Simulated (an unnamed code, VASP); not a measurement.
# Two plane-wave programs on TiO2

```xyz
6
Lattice="-1.8925 1.8925 4.7570 1.8925 -1.8925 4.7570 1.8925 1.8925 -4.7570" Properties=species:S:1:pos:R:3 pbc="T T T"
Ti    0.0000    0.0000    0.0000
Ti    0.0000    1.8925    2.3785
O     0.0000    0.0000    1.9656
O     0.0000    1.8925    4.3441
O     0.0000    1.8925    0.4129
O     0.0000    0.0000    7.5484
```

Alike in both runs: task relaxation of cell and atoms; functional PBE; k mesh 10 × 10 × 10; occupations gaussian, width 0.02 eV; no spin polarisation.

|  | VASP | unnamed code |
| --- | --- | --- |
| version | VASP 6.6.1 | unnamed code |
| potentials or method | VASP PAW PBE potentials, release 64 (Ti_sv, O) | scalar-relativistic, plane waves, PAW |
| plane-wave cutoff (eV) | 600 | 420 |
| valence electrons in the cell | 48 | 48 |

VASP gave:

| Item | Value |
| --- | --- |
| gap on the k mesh at the Fermi level, each at its own relaxed structure (eV) | 2.11 |
| relaxed volume (Å³/atom) | 11.69 |
| relaxed length of the cell vector where the two differ most in proportion (Å) | 5.550 |

Question: Estimate the unnamed code's values.

Answer: gap on the k mesh at the Fermi level, each at its own relaxed structure (eV): 2.13; relaxed volume (Å³/atom): 11.66; relaxed length of the cell vector where the two differ most in proportion (Å): 5.543.

How long it took:

|  | VASP | unnamed code |
| --- | --- | --- |
| wall time | not given | 82 s |
| run on | 1 core | 2 threads |
| processor | Intel Xeon 6975P-C (Granite Rapids) | AMD EPYC 7R43 (Zen 3) |
| launch command | `mpirun -np 1 vasp_std > vasp.out` | `dft run input.yaml --threads 2 --pin off --max-ram 5120MiB --backend cpu --events-out ev --progress --plain --runs-dir out` |

Each time is that of a single run on a host shared with other jobs, which can slow it. The unnamed code's time covers its whole relaxation, of 8 steps. The unnamed code was a development build. These times show the scale of the cost.
